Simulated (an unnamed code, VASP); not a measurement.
# Two plane-wave programs on Te2Mo

```
Mo Te
1.0
     3.56136    0.00000    0.00000
    -1.78068    3.08423    0.00000
     0.00000    0.00000   31.53418
Mo Te
1 2
Direct
  0.33333 0.66667 0.28540
  0.66667 0.33333 0.34214
  0.66667 0.33333 0.22867
```

Alike in both runs: task single point; functional PBE; k mesh 12 × 12 × 1; occupations fermi-dirac, width 0.02 eV; no spin polarisation.

|  | VASP | unnamed code |
| --- | --- | --- |
| version | VASP 6.6.1 | unnamed code |
| potentials or method | VASP PAW PBE potentials, release 64 (Mo_sv, Te) | plane waves, PAW |
| plane-wave cutoff (eV) | 520 | 420 |
| valence electrons in the cell | 26 | 46 |

```csv
,VASP,unnamed code,unnamed code less VASP
gap on the k mesh at the Fermi level (eV),1.05,1.05,+0.001
rms of the force components (eV/Å),0.113,0.106,-0.0067
```

Atom by atom the forces differ by 0.007 eV/Å (rms over components). The functional is the same, so the differences come from potentials, cutoffs and numerics. VASP's potentials hold 26 valence electrons a cell and the unnamed code's 46, so a difference there can come from the potentials and not from the codes.

Spin-orbit coupling is off throughout.

Run times:

- unnamed code: 8.6 s of wall time on 4 threads of an Arm Neoverse V1, started by `dft run input.yaml --threads 4 --pin off --max-ram 7372MiB --backend cpu --events-out ev --progress --plain --runs-dir out`.

Each run was timed once on a host shared with other jobs, which can slow it. A time includes anything else that the run computed. The unnamed code was a development build.
